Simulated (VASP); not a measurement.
# MgS (Imm2) in VASP: single point with LDA

Aim: the single point of MgS with LDA.

All numbers are computed with VASP 6.6.1; they aren't measurements. Logs are shortened: lines on timing, memory, paths and dates and some standing lists are left out, and cuts for length are marked.

**1. The cell of the first run**

The structure is orthorhombic, space group Imm2 (No. 44). Conventional cell: a = 3.946 Å, b = 3.965 Å, c = 5.581 Å, α = 90.00°, β = 90.00°, γ = 90.00°. Within 3.2 Å of Mg (site symmetry mm2) lie 4 S at 2.42 Å. S (site symmetry mm2) has 4 Mg at 2.42 Å within 3.2 Å.

**2. Single point, LDA**

INCAR reads:

```
PREC = Accurate
ENCUT = 600
EDIFF = 1E-6
ISMEAR = 0
SIGMA = 0.02
LREAL = F
LASPH = T
NELM = 120
ALGO = Normal
ISIF = 2
LWAVE = F
LCHARG = F
GGA = CA
NBANDS = 16
GGA_COMPAT = F
```

KPOINTS reads:

```
Automatic mesh
0
Gamma
  6 4 6
```

POSCAR reads:

```
MgS
1.0
    3.9461492336      0.0000000000      0.0000000000
    0.0000000000      5.5806977654      0.0000000000
    0.0000000000      0.0000000000      3.9645855195
Mg S
2 2
Direct
    0.0000000000      0.0004685288      0.0000000000
    0.5000000000      0.5004685288      0.5000000000
    0.0000000000      0.2495314712      0.5000000000
    0.5000000000      0.7495314712      0.0000000000
```

Potentials or basis: VASP PAW LDA potentials, release 64 (Mg, S).

The run is started by

```sh
$ cat potpaw_LDA.64/Mg/POTCAR potpaw_LDA.64/S/POTCAR > POTCAR
$ mpirun -np 1 vasp_std > vasp.out
```

OUTCAR:

```text
PREC = Accurate
   ENCUT = 600
   EDIFF = 1E-6
   ISMEAR = 0
   LREAL = F
   LASPH = T
   NELM = 120
   ISIF = 2
   GGA = CA

 ion  position               nearest neighbor table
   1  0.000  0.000  0.000-   4 2.42   4 2.42   3 2.42   3 2.42
   2  0.500  0.500  0.500-   3 2.42   3 2.42   4 2.42   4 2.42
   3  0.000  0.250  0.500-   2 2.42   2 2.42   1 2.42   1 2.42
   4  0.500  0.750  0.000-   1 2.42   1 2.42   2 2.42   2 2.42

  LATTYP: Found a simple orthorhombic cell.
 ALAT       =     3.9461492336
 B/A-ratio  =     1.0046719687
 C/A-ratio  =     1.4142135624

  Lattice vectors:

 A1 = (  -3.9461492336,   0.0000000000,   0.0000000000)
 A2 = (   0.0000000000,   0.0000000000,   3.9645855195)
 A3 = (   0.0000000000,   5.5806977654,   0.0000000000)

Analysis of symmetry for initial positions (statically):
=====================================================================
 Subroutine PRICEL returns following result:

  LATTYP: Found a body centered orthorhombic cell.
 ALAT       =     3.9461492336
 B/A-ratio  =     1.0046719687
 C/A-ratio  =     1.4142135624

  Lattice vectors:

 A1 = (   1.9730746168,   2.7903488827,   1.9822927598)
 A2 = (  -1.9730746168,   2.7903488827,  -1.9822927598)
 A3 = (  -1.9730746168,  -2.7903488827,   1.9822927597)

   2 primitive cells build up your supercell.

 Routine SETGRP: Setting up the symmetry group for a
 simple orthorhombic supercell.

 Subroutine GETGRP returns: Found  4 space group operations
 (whereof  4 operations were pure point group operations)
 out of a pool of  8 trial point group operations.

The static configuration has the point symmetry C_2v.

Analysis of symmetry for dynamics (positions and initial velocities):
=====================================================================
 Subroutine PRICEL returns following result:

  LATTYP: Found a body centered orthorhombic cell.
 ALAT       =     3.9461492336
 B/A-ratio  =     1.0046719687
 C/A-ratio  =     1.4142135624

  Lattice vectors:

 A1 = (   1.9730746168,   2.7903488827,   1.9822927598)
 A2 = (  -1.9730746168,   2.7903488827,  -1.9822927598)
 A3 = (  -1.9730746168,  -2.7903488827,   1.9822927597)

   2 primitive cells build up your supercell.

[... 103 lines left out ...]
   LSORBIT =      F    spin-orbit coupling
   LASPH  =      T    aspherical Exc in radial PAW
   ENCUT  =  600.0 eV  44.10 Ry    6.64 a.u.   7.88 11.15  7.92*2*pi/ulx,y,z
   NELM   =    120;   NELMIN=  2; NELMDL= -5     # of ELM steps
   EDIFF  = 0.1E-05   stopping-criterion for ELM
   LREAL  =      F    real-space projection
   EDIFFG = 0.1E-04   stopping-criterion for IOM
   NSW    =      0    number of steps for IOM
   IBRION =     -1    ionic relax: 0-MD 1-quasi-New 2-CG
   NFREE  =      0    steps in history (QN), initial steepest desc. (CG)
   ISIF   =      2    stress and relaxation
   ISYM   =      2    0-nonsym 1-usesym 2-fastsym
   POTIM  = 0.5000    time-step for ionic-motion
   TEBEG  =    0.0;   TEEND  =   0.0 temperature during run
   PSTRESS=    0.0 pullay stress
   NELECT =      16.0000    total number of electrons
   NUPDOWN=      -1.0000    fix difference up-down
   EMIN   =  10.00;   EMAX   =-10.00  energy-range for DOS
   EFERMI =   0.00;   METHOD = LEGACY
   ISMEAR =     0;   SIGMA  =   0.02  broadening in eV -4-tet -1-fermi 0-gaus
   EFERMI_NEDOS =   21; number of points for ismear=-14 and -15
   IALGO  =     38    algorithm
   IMIX   =      4    mixing-type and parameters
     AMIX     =   0.40;   BMIX     =  1.00
     AMIX_MAG =   1.60;   BMIX_MAG =  1.00
  volume/ion in A,a.u.               =      21.83       147.30
  Fermi-wavevector in a.u.,A,eV,Ry     =   0.929883  1.757224 11.764714  0.864682
  Thomas-Fermi vector in A             =   2.056213
   LORBIT       =      0    0 simple, 1 ext, 2 COOP (PROOUT), +10 PAW based schemes
   GGA     = CA    functional components
   LHFCALC =     F    Hartree Fock is set to
   AEXX    =    0.0000 exact exchange contribution
   IVDW    =     0    specifies the selected vdW correction
   LEPSILON=     F    determine dielectric tensor
   LRPA    =     F    only Hartree local field effects (RPA)
 non-spin polarized calculation
 Gauss-broadening in eV      SIGMA  =   0.02
  energy-cutoff  :      600.00
  volume of cell :       87.31
 maximum number of plane-waves:      2950
 NGX is ok and might be reduce to    32

 number of electron      16.0000004 magnetization

 Free energy of the ion-electron system (eV)
  ---------------------------------------------------
  ext. energy  EPLUGINS =         0.00000000
  ---------------------------------------------------
  free energy    TOTEN  =       -18.78748564 eV

  energy without entropy =      -18.78748564  energy(sigma->0) =      -18.78748564

 E-fermi :   1.2767     XC(G=0):  -8.9091

 val. band max:        1.1555771040   @ k =   0.0000   0.0000   0.0000
 cond. band min:       4.5316180260   @ k =   0.0000   0.0000   0.0000
 fundamental gap:      3.3760409220
 Fermi energy:         1.2767419794

 k-point     1 :       0.0000    0.0000    0.0000
  band No.  band energies     occupation
      1     -10.2269      2.00000
      2      -9.2148      2.00000
      3      -1.8455      2.00000
      4       0.0094      2.00000
      5       0.0520      2.00000
      6       1.1265      2.00000
[... 433 lines left out ...]
      3      -2.0273      2.00000
      4      -2.0273      2.00000
      5       0.2076      2.00000
      6       0.2076      2.00000
[... 8 lines left out ...]
     15      10.1170      0.00000
     16      10.1170      0.00000

 [... further k-points ...]

------------------------ aborting loop because EDIFF is reached ----------------------------------------

  FORCE on cell =-STRESS in cart. coord.  units (eV):
  Direction    XX          YY          ZZ          XY          YZ          ZX
  --------------------------------------------------------------------------------------
  -------------------------------------------------------------------------------------
  Total       -0.0309993     -0.0852495     -0.1769382      0.0000000      0.0000000      0.0000000
  in kB       -0.5688557     -1.5643819     -3.2469257      0.0000000      0.0000000      0.0000000
  external PRESSURE =      -1.7933878 kB  Pullay stress =       0.0000000 kB

 VOLUME and BASIS-vectors are now :
 -----------------------------------------------------------------------------
  energy-cutoff  :      600.00
  volume of cell :       87.31
      direct lattice vectors                 reciprocal lattice vectors
     3.946149234  0.000000000  0.000000000     0.253411602  0.000000000  0.000000000
     0.000000000  5.580697765  0.000000000     0.000000000  0.179189062  0.000000000
     0.000000000  0.000000000  3.964585519     0.000000000  0.000000000  0.252233177

 POSITION                                       TOTAL-FORCE (eV/Angst)
 -----------------------------------------------------------------------------------
      0.00000      0.00261      0.00000        -0.000000      0.000198      0.000000
      1.97307      2.79296      1.98229        -0.000000      0.000198      0.000000
      0.00000      1.39256      1.98229        -0.000000     -0.000198     -0.000000
      1.97307      4.18291      0.00000         0.000000     -0.000198     -0.000000
 -----------------------------------------------------------------------------------
    total drift:                                0.000000      0.000032      0.000000

  FREE ENERGIE OF THE ION-ELECTRON SYSTEM (eV)
  ---------------------------------------------------
  free  energy   TOTEN  =       -18.7874856360 eV

  energy  without entropy=      -18.7874856360  energy(sigma->0) =      -18.78748564
```

OSZICAR:

```text
N       E                     dE             d eps       ncg     rms          rms(c)
DAV:   1     0.651781221967E+02    0.65178E+02   -0.66457E+03  1536   0.904E+02
DAV:   2    -0.135772478576E+02   -0.78755E+02   -0.71622E+02  2224   0.145E+02
DAV:   3    -0.198286726035E+02   -0.62514E+01   -0.62255E+01  2080   0.436E+01
DAV:   4    -0.199032611596E+02   -0.74589E-01   -0.74576E-01  1880   0.579E+00
DAV:   5    -0.199045967802E+02   -0.13356E-02   -0.13356E-02  2000   0.789E-01    0.586E+00
DAV:   6    -0.189011884691E+02    0.10034E+01   -0.14916E+00  1600   0.561E+00    0.438E+00
DAV:   7    -0.187970655967E+02    0.10412E+00   -0.32453E-01  1768   0.265E+00    0.311E+00
DAV:   8    -0.187908631304E+02    0.62025E-02   -0.35017E-02  1688   0.104E+00    0.188E+00
DAV:   9    -0.187874408195E+02    0.34223E-02   -0.60844E-03  1816   0.429E-01    0.388E-01
DAV:  10    -0.187874802943E+02   -0.39475E-04   -0.30914E-04  1944   0.849E-02    0.138E-01
DAV:  11    -0.187874864166E+02   -0.61223E-05   -0.54142E-05  1888   0.368E-02    0.552E-02
DAV:  12    -0.187874856360E+02    0.78066E-06   -0.39129E-06  1744   0.101E-02
   1 F= -.18787486E+02 E0= -.18787486E+02  d E =-.904668E-20
```

It took 36 s on 1 thread of Intel Xeon 8481C, shared host; peak memory 0.23 GiB.

What came out:

| Quantity | Value |
| --- | --- |
| Free energy | -18.7875 eV |
| Pressure | -0.2 GPa |
| Band gap on the k mesh | 3.38 eV |
